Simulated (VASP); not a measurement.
Input of a VASP 6.6.1 run:

INCAR

```
SYSTEM = HfO2
PREC = Accurate ; ENCUT = 600
EDIFF = 1E-6 ; ISMEAR = -1
SIGMA = 0.03 ; LREAL = .False.
LASPH = .True. ; NELM = 120
ALGO = Normal ; ISIF = 2
LWAVE = .False. ; LCHARG = .True.
GGA = CA ; LELF = .True.
LVHAR = .True. ; NBANDS = 18
GGA_COMPAT = .False.
```

The input KPOINTS:

```
Automatic mesh
0
Gamma
  8 8 8
  0 0 0
```

File POSCAR:

```
HfO2
1.0
    0.0000000000      2.5575000000      2.5575000000
    2.5575000000      0.0000000000      2.5575000000
    2.5575000000      2.5575000000      0.0000000000
Hf O
1 2
Direct
   -0.0900000000      0.0300000000      0.0300000000
    0.3400000000      0.2200000000      0.2200000000
    0.7500000000      0.7500000000      0.7500000000
```

Potentials or basis: VASP PAW LDA potentials, release 64 (Hf_pv, O).

Command:

```console
$ cat potpaw_LDA.64/Hf_pv/POTCAR potpaw_LDA.64/O/POTCAR > POTCAR
$ mpirun -np 1 vasp_std > vasp.out
```

(1) Estimate the band gap on the k mesh.

(2) Estimate the pressure.

Results:

(1) 3.94 eV (least direct gap 4.15 eV).

(2) 16.3 GPa.

Caveat: the cell differs from its parent crystal (shortest bond scaled by 0.76); the cell stands under pressure; spin-orbit coupling is left out, which moves the levels of the heavy elements; forces of over 1 eV/Å act on the atoms, so gaps and moduli don't describe the material at rest.

Time and hardware: the LDA single point behind this (3 atoms in its input) needed 61 s on one MPI rank of Intel Xeon 8481C. The host was shared with other jobs, which can slow a run.
